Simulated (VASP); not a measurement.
Set up this calculation in VASP 6.6.1, as the native input.

```yaml
Task: single point
Functional: PBE
Dispersion: D3(BJ)
Potentials_or_basis: VASP PAW PBE potentials, release 64 (Ti_sv, S, F)
Cutoff: 520 eV
k_mesh: 9 × 9 × 1
Occupations: gaussian, width 0.1 eV
Spin: collinear spin
Starting_moments: "[0.0, 0.0, 0.0, 1.0] μB"
Dipole_correction: yes
Further_INCAR_settings: ALGO = Normal; EDIFF = 1e-06; NBANDS = 28; NELMDL = -8
```

The structure of TiS2F lies in POSCAR:

```
TiS2F
1.0
    3.3716043668      0.0000000000      0.0000000000
   -1.6858021834      2.9198950331      0.0000000000
    0.0000000000      0.0000000000     18.3606167542
Ti S F
1 2 1
Direct
    0.0000000000      0.0000000000      0.2957584949
    0.3333333333      0.6666666667      0.3736593844
    0.6666666667      0.3333333333      0.2178576054
    0.3333333333      1.0000000000      0.4507950648
```

These files were run (other wordings do the same):

INCAR

```
SYSTEM = TiS2F
PREC = Accurate
ENCUT = 520
EDIFF = 1E-6
ISMEAR = 0
SIGMA = 0.1
LREAL = .FALSE.
LASPH = .TRUE.
NELM = 200
ALGO = Normal
ISIF = 2
LWAVE = .FALSE.
LCHARG = .TRUE.
ISPIN = 2
MAGMOM = 0 0 0 1
LORBIT = 11
LMAXMIX = 4
LDIPOL = .TRUE.
IDIPOL = 3
DIPOL = 0.5 0.5 0.335
GGA = PE
IVDW = 12
LELF = .TRUE.
LVHAR = .TRUE.
LVACPOTAV = .TRUE.
NBANDS = 28
GGA_COMPAT = .FALSE.
NELMDL = -8
```

KPOINTS

```
Automatic mesh
0
G
  9 9 1
  0 0 0
```

Potentials or basis: VASP PAW PBE potentials, release 64 (Ti_sv, S, F).

Command:

```bash
$ cat potpaw_PBE.64/Ti_sv/POTCAR potpaw_PBE.64/S/POTCAR potpaw_PBE.64/F/POTCAR > POTCAR
$ mpirun -np 1 vasp_std > vasp.out
```

It gave:

```
Largest force                                         : 1.255 eV/Å
Net moment                                            : 0.77 μB per cell
Site moments                                          : Ti +0.25; S +0.12, +0.04; F +0.16 μB
Valence electrons inside the program's atomic spheres : Ti 10.25; S 3.62, 3.73; F 5.99
Dispersion energy per atom                            : -0.233 eV
```

Caveat: a moment this small can come from the mesh or the smearing.

Run time: 30 min on 1 thread of Intel Xeon 8259CL, with other jobs on the host, peak memory 0.62 GiB.
